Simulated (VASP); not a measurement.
Wanted: the native input for a VASP 6.6.1 run.

| Property | Result |
| --- | --- |
| Task | single point |
| Functional | LDA |
| Potentials or basis | VASP PAW LDA potentials, release 64 (Ti_sv, Sn_d) |
| Cutoff | 520 eV |
| k mesh | 4 × 4 × 4 |
| Occupations | fermi-dirac, width 0.05 eV |
| Spin | no spin polarisation |
| Dipole correction | no |
| Further INCAR settings | ALGO = Normal; EDIFF = 1e-06; NBANDS = 33 |

The structure of Ti3Sn lies in POSCAR:

```
Ti3Sn
1.0
    4.1569290000      0.0000000000      0.0000000000
    0.0000000000      4.1569290000      0.0000000000
    0.0000000000      0.0000000000      4.1569290000
Ti Sn
3 1
Direct
    0.4947125047      0.5117191963      0.0042939895
    0.4858244192     -0.0396772665      0.5153075057
    0.0179430921      0.4775438912      0.5261356862
   -0.0071304464      0.0396271189      0.0110482107
```

One way to write it, as run:

INCAR

```
  PREC = Accurate
  ENCUT = 520
  EDIFF = 1E-6
  ISMEAR = -1
  SIGMA = 0.05
  LREAL = False
  LASPH = True
  NELM = 80
  ALGO = Normal
  ISIF = 2
  LWAVE = False
  LCHARG = False
  GGA = CA
  NBANDS = 33
```

KPOINTS

```
regular mesh
0
Gamma
  4 4 4
```

Potentials or basis: VASP PAW LDA potentials, release 64 (Ti_sv, Sn_d).

Run with:

```bash
$ cat potpaw_LDA.64/Ti_sv/POTCAR potpaw_LDA.64/Sn_d/POTCAR > POTCAR
$ mpirun -np 1 vasp_std > vasp.out
```

It gave:

```
Pressure               : -5.7 GPa
Largest force          : 1.767 eV/Å
Band gap on the k mesh : zero (bands 25 and 26 overlap by 0.66 eV)
```

Caveat: the k points lie up to 0.38 Å⁻¹ apart, too coarse for converged energies and pressures of a metal; spin-orbit coupling is left out, which moves the levels of the heavy elements; forces of over 1 eV/Å act on the atoms, so gaps and moduli don't describe the material at rest.

It took 2.1 min on 1 thread of Intel Xeon 8259CL, with other jobs on the host, peak memory 0.2 GiB.
